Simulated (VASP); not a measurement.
A run of VASP 6.6.1:

The input INCAR:

```
SYSTEM = WSe2
PREC = Accurate
ENCUT = 520
EDIFF = 1E-7
ISMEAR = 0
SIGMA = 0.05
LREAL = .False.
LASPH = .True.
NELM = 80
ALGO = Normal
ISIF = 2
LWAVE = .False.
LCHARG = .False.
GGA = PE
IVDW = 12
NBANDS = 35
```

KPOINTS

```
regular mesh
0
Gamma
  12 12 2
  0 0 0
```

POSCAR

```
WSe2
1.0
    3.3282129738      0.0000000000      0.0000000000
   -1.6641064869      2.8823169845      0.0000000000
    0.0000000000      0.0000000000     12.4049530058
W Se
2 4
Direct
    0.3333333333      0.6666666667      0.2500000000
    0.6666666667      0.3333333333      0.7500000000
    0.3333333333      0.6666666667      0.6182912225
    0.6666666667      0.3333333333      0.1182912225
    0.3333333333      0.6666666667      0.8817087775
    0.6666666667      0.3333333333      0.3817087775
```

Potentials or basis: VASP PAW PBE potentials, release 64 (W_sv, Se).

Command:

```bash
$ cat potpaw_PBE.64/W_sv/POTCAR potpaw_PBE.64/Se/POTCAR > POTCAR
$ mpirun -np 1 vasp_std > vasp.out
```

Hardware: 1 thread of Intel(R) Xeon(R) Platinum 8259CL CPU @ 2.50GHz (Skylake/Cascade Lake) (shared host).

Question: Estimate the wall time of this run.

Answer: Run time: 3 min on 1 thread of Intel(R) Xeon(R) Platinum 8259CL CPU @ 2.50GHz (Skylake/Cascade Lake), with other jobs on the host, peak memory 0.32 GiB. Counts: scf iterations 15, k points 38.
